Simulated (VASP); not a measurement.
# GaHgP2 (P-3m1) in VASP: a series of runs

The runs below take GaHgP2 through relaxation of cell and atoms, single point, with PBE.

All numbers are computed with VASP 6.6.1; they aren't measurements. Logs are shortened: lines on timing, memory, paths and dates and some standing lists are left out, and cuts for length are marked.

## Step 1: The cell of the first run

It takes space group P-3m1 (No. 164, trigonal). The conventional cell has a = 3.739 Å, b = 3.739 Å, c = 5.795 Å, α = 90.00°, β = 90.00°, γ = 120.00°. Ga (site symmetry -3m) has 6 P at 2.60 Å and 2 Hg at 2.90 Å within 3.4 Å. Hg (site symmetry -3m) has 6 P at 2.60 Å and 2 Ga at 2.90 Å within 3.4 Å. P (site symmetry 3m) has 3 Ga at 2.60 Å and 3 Hg at 2.60 Å within 3.4 Å.

## Step 2: Relaxation of cell and atoms, PBE

Contents of INCAR:

```
SYSTEM = GaHgP2
PREC = Accurate
ENCUT = 500
EDIFF = 1E-7
ISMEAR = 0
SIGMA = 0.1
LREAL = .False.
LASPH = .True.
NELM = 120
ALGO = Normal
ISIF = 3
LWAVE = .False.
LCHARG = .False.
GGA = PE
IBRION = 2
NSW = 90
EDIFFG = -0.04
GGA_COMPAT = .False.
NELMIN = 4
```

Contents of KPOINTS:

```
regular mesh
0
Gamma
  6 6 4
  0 0 0
```

Contents of POSCAR:

```
GaHgP2
1.0
    3.7387523800      0.0000000000      0.0000000000
   -1.8693761900      3.2378545400      0.0000000000
    0.0000000000      0.0000000000      5.7950661800
Ga Hg P
1 1 2
Direct
    0.0000000000      0.0000000000      0.0000000000
    0.0000000000      0.0000000000      0.5000000000
    0.3333333300      0.6666666700      0.2500000000
    0.6666666700      0.3333333300      0.7500000000
```

Potentials or basis: VASP PAW PBE potentials, release 64 (Ga_d, Hg, P).

The run is started by

```console
$ cat potpaw_PBE.64/Ga_d/POTCAR potpaw_PBE.64/Hg/POTCAR potpaw_PBE.64/P/POTCAR > POTCAR
$ mpirun -np 1 vasp_std > vasp.out
```

OUTCAR:

```text
SYSTEM = GaHgP2
   PREC = Accurate
   ENCUT = 500
   EDIFF = 1E-7
   ISMEAR = 0
   LREAL = .False.
   LASPH = .True.
   NELM = 120
   ISIF = 3
   GGA = PE
   IBRION = 2
   NSW = 90
   EDIFFG = -0.04
   NELMIN = 4

 ion  position               nearest neighbor table
   1  0.000  0.000  0.000-   3 2.60   4 2.60   4 2.60   3 2.60   4 2.60   3 2.60   2 2.90   2 2.90

   2  0.000  0.000  0.500-   3 2.60   4 2.60   4 2.60   3 2.60   4 2.60   3 2.60   1 2.90   1 2.90

   3  0.333  0.667  0.250-   1 2.60   2 2.60   1 2.60   2 2.60   1 2.60   2 2.60
   4  0.667  0.333  0.750-   1 2.60   2 2.60   1 2.60   2 2.60   1 2.60   2 2.60

  LATTYP: Found a hexagonal cell.
 ALAT       =     3.7387523800
 C/A-ratio  =     1.5499999976

  Lattice vectors:

 A1 = (   3.7387523800,   0.0000000000,   0.0000000000)
 A2 = (  -1.8693761900,   3.2378545400,   0.0000000000)
 A3 = (   0.0000000000,   0.0000000000,   5.7950661800)

Analysis of symmetry for initial positions (statically):
=====================================================================
 Subroutine PRICEL returns:
 Original cell was already a primitive cell.

 Routine SETGRP: Setting up the symmetry group for a
 hexagonal supercell.

 Subroutine GETGRP returns: Found 12 space group operations
 (whereof 12 operations were pure point group operations)
 out of a pool of 24 trial point group operations.

The static configuration has the point symmetry D_3d.

Analysis of symmetry for dynamics (positions and initial velocities):
=====================================================================
 Subroutine PRICEL returns:
 Original cell was already a primitive cell.

 Routine SETGRP: Setting up the symmetry group for a
 hexagonal supercell.

 Subroutine GETGRP returns: Found 12 space group operations
 (whereof 12 operations were pure point group operations)
 out of a pool of 24 trial point group operations.

The dynamic configuration has the point symmetry D_3d.

 Subroutine INISYM returns: Found 12 space group operations
 (whereof 12 operations are pure point group operations),
 and found     1 'primitive' translations

----------------------------------------------------------------------------------------

                                     Primitive cell

  volume of cell :      70.1524

  direct lattice vectors                    reciprocal lattice vectors
     3.738752380  0.000000000  0.000000000     0.267468904  0.154423243  0.000000000
    -1.869376190  3.237854540  0.000000000     0.000000000  0.308846487  0.000000000
     0.000000000  0.000000000  5.795066180     0.000000000  0.000000000  0.172560583

  length of vectors
     3.738752380  3.738752380  5.795066180     0.308846487  0.308846487  0.172560583

  position of ions in fractional coordinates (direct lattice)
     0.000000000  0.000000000  0.000000000
     0.000000000  0.000000000  0.500000000
     0.333333330  0.666666670  0.250000000
     0.666666670  0.333333330  0.750000000

  ion indices of the primitive-cell ions
   primitive index   ion index
                 1           1
                 2           2
                 3           3
                 4           4

----------------------------------------------------------------------------------------

 KPOINTS: regular mesh

Automatic generation of k-mesh.
 Grid dimensions read from file:
 generate k-points for:    6    6    4

 Generating k-lattice:

  Cartesian coordinates                     Fractional coordinates (reciprocal lattice)
     0.044578151  0.025737207  0.000000000     0.166666667  0.000000000  0.000000000
     0.000000000  0.051474414  0.000000000     0.000000000  0.166666667  0.000000000
     0.000000000  0.000000000  0.043140146     0.000000000  0.000000000  0.250000000

  Length of vectors
     0.051474415  0.051474414  0.043140146

  Shift w.r.t. Gamma in fractional coordinates (k-lattice)
     0.000000000  0.000000000  0.000000000

 Subroutine IBZKPT returns following result:
 ===========================================

 Found     24 irreducible k-points:

 Following reciprocal coordinates:
            Coordinates               Weight
  0.000000  0.000000  0.000000      1.000000
  0.166667  0.000000  0.000000      6.000000
  0.333333  0.000000  0.000000      6.000000
  0.500000 -0.000000  0.000000      3.000000
  0.166667  0.166667  0.000000      6.000000
  0.333333  0.166667  0.000000     12.000000
[... 16 lines left out ...]
  0.333333  0.166667  0.500000     12.000000
  0.333333  0.333333  0.500000      2.000000
   k-points           NKPTS =     24   k-points in BZ     NKDIM =     24   number of bands    NBANDS=     21
   number of dos      NEDOS =    301   number of ions     NIONS =      4
   total plane-waves  NPLWV =  32928
   dimension x,y,z NGX =    28 NGY =   28 NGZ =   42
   dimension x,y,z NGXF=    56 NGYF=   56 NGZF=   84
   ions per type =               1   1   2
   NGX,Y,Z   is equivalent  to a cutoff of  12.45, 12.45, 12.05 a.u.
   NGXF,Y,Z  is equivalent  to a cutoff of  24.90, 24.90, 24.10 a.u.
 SYSTEM =  GaHgP2
   PREC   = accura    normal or accurate (medium, high low for compatibility)
   ISTART =      0    job   : 0-new  1-cont  2-samecut
   ICHARG =      2    charge: 1-file 2-atom 10-const
   ISPIN  =      1    spin polarized calculation?
   LNONCOLLINEAR =      F non collinear calculations
   LSORBIT =      F    spin-orbit coupling
   LASPH  =      T    aspherical Exc in radial PAW
   ENCUT  =  500.0 eV  36.75 Ry    6.06 a.u.   6.82  6.82 10.57*2*pi/ulx,y,z
   NELM   =    120;   NELMIN=  4; NELMDL= -5     # of ELM steps
   EDIFF  = 0.1E-06   stopping-criterion for ELM
   LREAL  =      F    real-space projection
   EDIFFG = -.4E-01   stopping-criterion for IOM
   NSW    =     90    number of steps for IOM
   IBRION =      2    ionic relax: 0-MD 1-quasi-New 2-CG
   NFREE  =      1    steps in history (QN), initial steepest desc. (CG)
   ISIF   =      3    stress and relaxation
   ISYM   =      2    0-nonsym 1-usesym 2-fastsym
   POTIM  = 0.5000    time-step for ionic-motion
   TEBEG  =    0.0;   TEEND  =   0.0 temperature during run
   PSTRESS=    0.0 pullay stress
   NELECT =      35.0000    total number of electrons
   NUPDOWN=      -1.0000    fix difference up-down
   EMIN   =  10.00;   EMAX   =-10.00  energy-range for DOS
   EFERMI =   0.00;   METHOD = LEGACY
   ISMEAR =     0;   SIGMA  =   0.10  broadening in eV -4-tet -1-fermi 0-gaus
   EFERMI_NEDOS =   21; number of points for ismear=-14 and -15
   IALGO  =     38    algorithm
   IMIX   =      4    mixing-type and parameters
     AMIX     =   0.40;   BMIX     =  1.00
     AMIX_MAG =   1.60;   BMIX_MAG =  1.00
  volume/ion in A,a.u.               =      17.54       118.35
  Fermi-wavevector in a.u.,A,eV,Ry     =   1.298424  2.453667 22.938146  1.685906
  Thomas-Fermi vector in A             =   2.429754
   LORBIT       =      0    0 simple, 1 ext, 2 COOP (PROOUT), +10 PAW based schemes
   GGA     = PE    functional components
   LHFCALC =     F    Hartree Fock is set to
   AEXX    =    0.0000 exact exchange contribution
   IVDW    =     0    specifies the selected vdW correction
   LEPSILON=     F    determine dielectric tensor
   LRPA    =     F    only Hartree local field effects (RPA)
 conjugate gradient relaxation of ions
 non-spin polarized calculation
 Gauss-broadening in eV      SIGMA  =   0.10
  energy-cutoff  :      500.00
  volume of cell :       70.15
 maximum number of plane-waves:      1794
 NGX is ok and might be reduce to    28

--------------------------------------- Ionic step        1  -------------------------------------------

 number of electron      34.9999993 magnetization

 Free energy of the ion-electron system (eV)
  ---------------------------------------------------
  ext. energy  EPLUGINS =         0.00000000
  ---------------------------------------------------
  free energy    TOTEN  =       -11.99625340 eV

  energy without entropy =      -11.98454241  energy(sigma->0) =      -11.99039790

------------------------ aborting loop because EDIFF is reached ----------------------------------------

  FORCE on cell =-STRESS in cart. coord.  units (eV):
  Direction    XX          YY          ZZ          XY          YZ          ZX
  --------------------------------------------------------------------------------------
  -------------------------------------------------------------------------------------
  Total        4.2491033      4.2491033      8.0810983      0.0000000      0.0000000      0.0000000
  in kB       97.0432736     97.0432737    184.5604056      0.0000000      0.0000000      0.0000000
  external PRESSURE =     126.2156510 kB  Pullay stress =       0.0000000 kB
[... 23 lines left out ...]
  energy  without entropy=      -11.9845424065  energy(sigma->0) =      -11.99039790

--------------------------------------- Ionic step        2  -------------------------------------------

 number of electron      34.9999983 magnetization

 E-fermi :   4.1264     XC(G=0): -10.2104

 val. band max:        4.1170594347   @ k =   0.1667   0.0000   0.5000
 cond. band min:       4.1535435055   @ k =   0.3333   0.0000   0.2500
 fundamental gap:      0.0364840708
 Fermi energy:         4.1263954496

 k-point     1 :       0.0000    0.0000    0.0000
  band No.  band energies     occupation
      1     -10.4510      2.00000
      2     -10.4470      2.00000
      3     -10.4470      2.00000
      4     -10.4065      2.00000
      5     -10.4065      2.00000
      6      -7.7401      2.00000
[... 634 lines left out ...]
  FREE ENERGIE OF THE ION-ELECTRON SYSTEM (eV)
  ---------------------------------------------------
  free  energy   TOTEN  =       -12.4373657720 eV

  energy  without entropy=      -12.4256458989  energy(sigma->0) =      -12.43150584

[... ionic steps 4 to 8 ...]

--------------------------------------- Ionic step        9  -------------------------------------------

 number of electron      35.0000002 magnetization

------------------------ aborting loop because EDIFF is reached ----------------------------------------

  FORCE on cell =-STRESS in cart. coord.  units (eV):
  Direction    XX          YY          ZZ          XY          YZ          ZX
  --------------------------------------------------------------------------------------
  -------------------------------------------------------------------------------------
  Total       -0.3937976     -0.3937976     -0.0002365      0.0000000      0.0000000      0.0000000
  in kB       -8.0996544     -8.0996544     -0.0048644      0.0000000      0.0000000      0.0000000
  external PRESSURE =      -5.4013911 kB  Pullay stress =       0.0000000 kB
[... 61 lines left out ...]
  energy  without entropy=      -12.6842373959  energy(sigma->0) =      -12.68830054

--------------------------------------- Ionic step       11  -------------------------------------------

 number of electron      34.9999992 magnetization

 Free energy of the ion-electron system (eV)
  ---------------------------------------------------
  ext. energy  EPLUGINS =         0.00000000
  ---------------------------------------------------
  free energy    TOTEN  =       -12.69538657 eV

  energy without entropy =      -12.68951151  energy(sigma->0) =      -12.69244904

 E-fermi :   4.8726     XC(G=0): -10.6783

 val. band max:        4.8410949565   @ k =   0.1667   0.1667   0.0000
 cond. band min:       5.0208483378   @ k =   0.3333   0.0000   0.5000
 fundamental gap:      0.1797533813
 Fermi energy:         4.8725779431

 k-point     1 :       0.0000    0.0000    0.0000
  band No.  band energies     occupation
      1      -9.5886      2.00000
      2      -9.5886      2.00000
      3      -9.5492      2.00000
      4      -9.5118      2.00000
      5      -9.5118      2.00000
      6      -7.6946      2.00000
[... 596 lines left out ...]
  FREE ENERGIE OF THE ION-ELECTRON SYSTEM (eV)
  ---------------------------------------------------
  free  energy   TOTEN  =       -12.6953865725 eV

  energy  without entropy=      -12.6895115112  energy(sigma->0) =      -12.69244904

 reached required accuracy - stopping structural energy minimisation
```

Wall time 3.4 min (1 thread of Intel Xeon 8481C, shared host); peak memory 0.21 GiB.

What came out:

* Free energy: -12.6954 eV
* Relaxed volume: 19.35 Å³/atom
* Relaxed cell: a = 3.615 Å, b = 3.615 Å, c = 6.837 Å, α = 90.00°, β = 90.00°, γ = 120.00°
* Space group after relaxing (to 0.1 Å): P-3m1 (No. 164)
* Energy gained by relaxing: 174.8 meV/atom
* Ionic steps: 11
* Pressure after relaxing: -0.1 GPa
* Largest force after relaxing: 0.029 eV/Å
* Band gap on the k mesh: zero (an odd number of electrons rules out a gap without spin polarisation)

Forces on the atoms (eV/Å):
```
Ga   0.000  0.000  0.000
Hg   0.000  0.000  0.000
P    0.000  0.000 -0.029
P    0.000  0.000  0.029
```

Stress tensor (GPa, compression positive):
```
 0.01  0.00  0.00
 0.00  0.01  0.00
 0.00  0.00 -0.32
```

Step by step:
| step | energy change (eV) | largest force (eV/Å) | pressure (GPa) | volume (Å³) |
| --- | --- | --- | --- | --- |
| 1 | 0.0000 | 1.3387 | 12.62 | 70.15 |
| 2 | -0.3781 | 0.5078 | -5.04 | 85.08 |
| 3 | -0.4411 | 0.6587 | -1.49 | 80.27 |
| 4 | -0.5231 | 0.5511 | -1.08 | 79.27 |
| 5 | -0.6540 | 0.1580 | 0.91 | 76.61 |
| 6 | -0.3895 | 1.0907 | 10.08 | 70.83 |
| 7 | -0.6701 | 0.0709 | 1.91 | 75.68 |
| 8 | -0.6935 | 0.0481 | -1.30 | 78.71 |
| 9 | -0.6961 | 0.0029 | -0.54 | 77.90 |
| 10 | -0.6961 | 0.0073 | -0.61 | 77.97 |
| 11 | -0.6991 | 0.0288 | -0.10 | 77.39 |

Final structure:
```xyz
4
Lattice="3.6155 0.0000 0.0000 -1.8077 3.1311 0.0000 0.0000 0.0000 6.8367" Properties=species:S:1:pos:R:3 pbc="T T T"
Ga    0.0000    0.0000    0.0000
Hg    0.0000    0.0000    3.4184
P     0.0000    2.0874    1.4572
P     1.8077    1.0437    5.3795
```

Levels at points of the mesh, in eV from the Fermi level:
| k point | band 13 | band 14 | band 15 | band 16 | band 17 | band 18 | band 19 | band 20 | band 21 |
| --- | --- | --- | --- | --- | --- | --- | --- | --- | --- |
| (0.00, 0.00, 0.00) | -6.33 | -0.82 | 0.39 | 0.39 | 0.40 | 0.99 | 0.99 | 4.10 | 5.34 |
| (0.50, 0.00, 0.00) | -4.93 | -4.59 | -3.26 | -2.96 | -1.79 | 0.81 | 1.63 | 2.82 | 3.27 |
| (0.00, 0.00, 0.50) | -4.74 | -4.26 | 0.65 | 0.65 | 0.76 | 0.76 | 3.54 | 3.58 | 5.06 |
| (0.50, 0.00, 0.50) | -6.01 | -4.74 | -1.35 | -1.29 | -0.83 | -0.14 | -0.06 | 0.31 | 3.72 |

Caveat: a cell axis changed by over 15 % at a fixed basis, so the end point is rough; spin-orbit coupling is left out, which moves the levels of the heavy elements; an odd number of electrons without spin polarisation forces a metal; a magnetic or distorted state may lie lower.

(Part 1 of 2 ends here.)

The gap in the log of VASP goes by the Fermi energy; the results here count the filled bands.